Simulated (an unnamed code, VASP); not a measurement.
One calculation of La, two programs

The input INCAR:

```
SYSTEM = La
ALGO = Normal ; EDIFF = 1E-6
ENCUT = 520 ; GGA = CA
ISIF = 2 ; ISMEAR = 1
LASPH = .True. ; LCHARG = .False.
LREAL = .False. ; LWAVE = .False.
NBANDS = 30 ; NELM = 60
PREC = Accurate ; SIGMA = 0.2
```

Contents of KPOINTS:

```
k-points
0
Gamma
  10 10 3
  0 0 0
```

Contents of POSCAR:

```
La
1.0
    3.5996230182      0.0000000000      0.0000000000
   -1.7998115091      3.1173649778      0.0000000000
    0.0000000000      0.0000000000     11.5524372057
La
4
Direct
    0.0000000000      1.0000000000      0.0000000000
    1.0000000000      1.0000000000      0.5000000000
    0.3333333333      0.6666666667      0.7500000000
    0.6666666667      0.3333333333      0.2500000000
```

Input for the unnamed code:

```yaml
crystal:
  lattice:
    - [3.5996230182, 0.0, 0.0]
    - [-1.7998115091, 3.1173649778, 0.0]
    - [0.0, 0.0, 11.5524372057]
  atoms:
    - { symbol: La, position: [0.0, 1.0, 0.0] }
    - { symbol: La, position: [1.0, 1.0, 0.5] }
    - { symbol: La, position: [0.3333333333, 0.6666666667, 0.75] }
    - { symbol: La, position: [0.6666666667, 0.3333333333, 0.25] }
hamiltonian:
  xc: lda
  pseudopotentials:
    kind: paw
    paw:
      La: "pseudopotentials/La.paw"
basis:
  ecutwfc: 420
  fft_grid_basis: typed
kpoints:
  mp_grid: { grid: [10, 10, 3], shift: [0, 0, 0] }
magnetization:
  spin_polarized: false
scf:
  occupations: { method: methfessel_paxton, width: 0.2 }
  lower_state_search: "off"
output:
  stress: true
```

Alike in both runs: task single point; functional LDA; k mesh 10 × 10 × 3; occupations methfessel-paxton of order 1, width 0.2 eV; no spin polarisation.

|  | VASP | unnamed code |
| --- | --- | --- |
| version | VASP 6.6.1 | unnamed code |
| potentials or method | VASP PAW LDA potentials, release 64 (La) | plane waves (420 eV) with PAW, scalar-relativistic |
| plane-wave cutoff (eV) | 520 | 420 |
| valence electrons in the cell | 44 | 44 |

The unnamed code gave:

| Property | Result |
| --- | --- |
| pressure (GPa) | -0.1 |
| traceless stress, the component that is largest in VASP (GPa) | -0.16 |

Question: Estimate VASP's values.

Answer: Pressure (GPa): -0.2; traceless stress, the component that is largest in VASP (GPa): -0.17.

The unnamed code warns that its potentials were made for another functional, while VASP's fit it. LDA's correlation is that of Perdew and Zunger in VASP and of Perdew and Wang (1992) in the unnamed code.

Neither program's run includes spin-orbit coupling.

Time and hardware:

|  | unnamed code | VASP |
| --- | --- | --- |
| wall time | 3.3 s | not given |
| run on | 2 threads | 1 core |
| processor | Arm Neoverse V1 | Intel Xeon 8259CL |
| launch command | `dft run input.yaml --threads 2 --pin off --max-ram 5120MiB --backend cpu --events-out ev --progress --plain --runs-dir out` | `mpirun -np 1 vasp_std > vasp.out` |

Each run was timed once on a host shared with other jobs, which can slow it. A time includes anything else that the run computed. The unnamed code was a development build.
